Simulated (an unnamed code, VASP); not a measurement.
H7Rh2: VASP beside the unnamed code

```
CELL_PARAMETERS angstrom
4.21832 0.00000 0.00000
-2.10916 3.65318 0.00000
0.00000 0.00000 4.50270
ATOMIC_POSITIONS crystal
H 0.33333 0.66667 0.09724
H 0.33333 0.66667 0.90276
H 0.66667 0.33333 0.90276
H 0.66667 0.33333 0.09724
H 0.00000 0.00000 0.78930
H 0.00000 0.00000 0.21070
H 0.00000 0.00000 0.00000
Rh 0.33333 0.66667 0.50000
Rh 0.66667 0.33333 0.50000
```

Alike in both runs: functional PBE; k mesh 6 × 6 × 4; occupations gaussian, width 0.1 eV; no spin polarisation.

The unnamed code relaxed the structure, and its values are those at the end. VASP's run is a single point on that final structure, the one shown.

|  | VASP | unnamed code |
| --- | --- | --- |
| version | VASP 6.6.1 | unnamed code |
| potentials or method | VASP PAW PBE potentials, release 64 (H, Rh_pv) | scalar-relativistic, plane waves, PAW |
| plane-wave cutoff (eV) | 520 | 420 |
| valence electrons in the cell | 37 | 41 |

The unnamed code gave:

```
gap on the k mesh at the Fermi level (eV) : none
pressure (GPa)                            : -0.1
```

Q: Estimate VASP's values.

A: gap on the k mesh at the Fermi level (eV): none; pressure (GPa): -0.2.

A gap of «none» marks a metal or a gap that the smearing closes. VASP's potentials hold 37 valence electrons a cell and the unnamed code's 41, so a difference there can come from the potentials and not from the codes.

How long it took:

|  | VASP | unnamed code |
| --- | --- | --- |
| wall time | not given | 28 s |
| run on | 1 core | 1 thread |
| processor | AMD EPYC 7R43 (Zen 3) | Intel Xeon 6975P-C (Granite Rapids) |
| launch command | `mpirun -np 1 vasp_std > vasp.out` | `dft run input.yaml --threads 1 --pin off --max-ram 2560MiB --backend cpu --events-out ev --progress --plain --runs-dir out` |

Each time is that of a single run on a shared host, so it is rough. The unnamed code's time covers its whole relaxation, of 15 steps. The unnamed code was a development build. These times show the scale of the cost.
